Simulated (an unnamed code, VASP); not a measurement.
## La in VASP and in the unnamed code

```
La
1.0
     0.00000    2.42756    2.42756
     2.42756    0.00000    2.42756
     2.42756    2.42756    0.00000
La
1
Direct
  0.00000 0.00000 0.00000
```

Alike in both runs: task relaxation of cell and atoms; functional PBE; k mesh 13 × 13 × 13; occupations fermi-dirac, width 0.08 eV; no spin polarisation.

|  | VASP | unnamed code |
| --- | --- | --- |
| version | VASP 6.6.1 | unnamed code |
| potentials or method | VASP PAW PBE potentials, release 64 (La) | PAW with the unnamed code's default frozen-core files, scalar-relativistic |
| plane-wave cutoff (eV) | 600 | 420 |
| valence electrons in the cell | 11 | 11 |

The unnamed code gave:

```
relaxed volume (Å³/atom)                                     : 36.84
relaxed cell length with the largest relative difference (Å) : 3.735
```

Q: Estimate VASP's values.

A: Relaxed volume (Å³/atom): 36.95; relaxed cell length with the largest relative difference (Å): 3.738.

Neither program's run includes spin-orbit coupling. Noted on VASP's run: the volume moved by over 15 %.
